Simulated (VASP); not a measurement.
Input of a VASP 6.6.1 run:

The input INCAR:

```
SYSTEM = TaO2
  ALGO = Normal
  DIPOL = 0.5 0.5 0.500
  EDIFF = 1E-6
  ENCUT = 520
  GGA = PE
  GGA_COMPAT = .FALSE.
  IDIPOL = 3
  ISIF = 2
  ISMEAR = 0
  IVDW = 12
  LASPH = .TRUE.
  LCHARG = .FALSE.
  LDIPOL = .TRUE.
  LREAL = .FALSE.
  LWAVE = .FALSE.
  NBANDS = 18
  NELM = 120
  NELMDL = -8
  PREC = Accurate
  SIGMA = 0.1
```

The input KPOINTS:

```
k-points
0
G
  18 18 1
  0 0 0
```

Contents of POSCAR:

```
TaO2
1.0
    3.0840000000      0.0000000000      0.0000000000
   -1.5420000000      2.6708223453      0.0000000000
    0.0000000000      0.0000000000     32.0000000000
Ta O
1 2
Direct
    0.0000000000      0.0000000000      0.5000000000
    0.3333333333      0.6666666667      0.5340781250
    0.3333333333      0.6666666667      0.4659218750
```

Potentials or basis: VASP PAW PBE potentials, release 64 (Ta_pv, O).

Launch:

```sh
$ cat potpaw_PBE.64/Ta_pv/POTCAR potpaw_PBE.64/O/POTCAR > POTCAR
$ mpirun -np 1 vasp_std > vasp.out
```

Q: Estimate the largest force.

A: 2.266 eV/Å.

Q: What does it give for the band gap on the k mesh?

A: Zero (an odd number of electrons rules out a gap without spin polarisation).

Forces on the atoms (eV/Å):
```
Ta   0.000  0.000  0.000
O    0.000  0.000  2.266
O    0.000  0.000 -2.266
```

Caveat: spin-orbit coupling is left out, which moves the levels of the heavy elements; an odd number of electrons without spin polarisation forces a metal; a magnetic or distorted state may lie lower.

Run time: the PBE+D3(BJ) single point behind this (3 atoms in its input) needed 7.6 min (wall time) on one MPI rank of Intel Xeon 8259CL. The host was shared with other jobs, which can slow a run.
